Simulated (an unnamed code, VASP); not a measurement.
**KTaO3 in VASP and in the unnamed code**

```xyz
5
Lattice="3.9883 0.0000 0.0000 0.0000 3.9883 0.0000 0.0000 0.0000 3.9883" Properties=species:S:1:pos:R:3 pbc="T T T"
K     1.9942    1.9942    1.9942
Ta    0.0000    0.0000    0.0000
O     1.9942    0.0000    0.0000
O     0.0000    1.9942    0.0000
O     0.0000    0.0000    1.9942
```

Alike in both runs: task relaxation of cell and atoms; functional PBEsol; k mesh 6 × 6 × 6; occupations fermi-dirac, width 0.02 eV; no spin polarisation.

|  | VASP | unnamed code |
| --- | --- | --- |
| version | VASP 6.6.1 | unnamed code |
| potentials or method | VASP PAW PBE potentials, release 64 (K_sv, Ta_pv, O) | plane-wave PAW, scalar-relativistic |
| plane-wave cutoff (eV) | 600 | 420 |
| valence electrons in the cell | 38 | 40 |

The unnamed code gave:

```
gap on the k mesh at the Fermi level, each at its own relaxed structure (eV)  : 2.13
relaxed volume (Å³/atom)                                                      : 12.66
relaxed length of the cell vector where the two differ most in proportion (Å) : 3.985
```

Task: What did VASP give for the same quantities?

Result: gap on the k mesh at the Fermi level, each at its own relaxed structure (eV): 2.08; relaxed volume (Å³/atom): 12.70; relaxed length of the cell vector where the two differ most in proportion (Å): 3.989.

VASP's potentials were made for PBE, not for PBEsol. VASP's potentials hold 38 valence electrons a cell and the unnamed code's 40, so a difference there can come from the potentials and not from the codes.

Neither program's run includes spin-orbit coupling.

Time and hardware:

- unnamed code: 21 s of wall time on 1 thread of an Intel Xeon at 2.6 GHz (Ice Lake), started by `dft run input.yaml --threads 1 --pin off --max-ram 2560MiB --backend cpu --events-out ev --progress --plain --runs-dir out`.

Each time is that of a single run on a host shared with other jobs, which can slow it. The unnamed code's time covers its whole relaxation, of 4 steps. The unnamed code was a development build. These times show the scale of the cost.
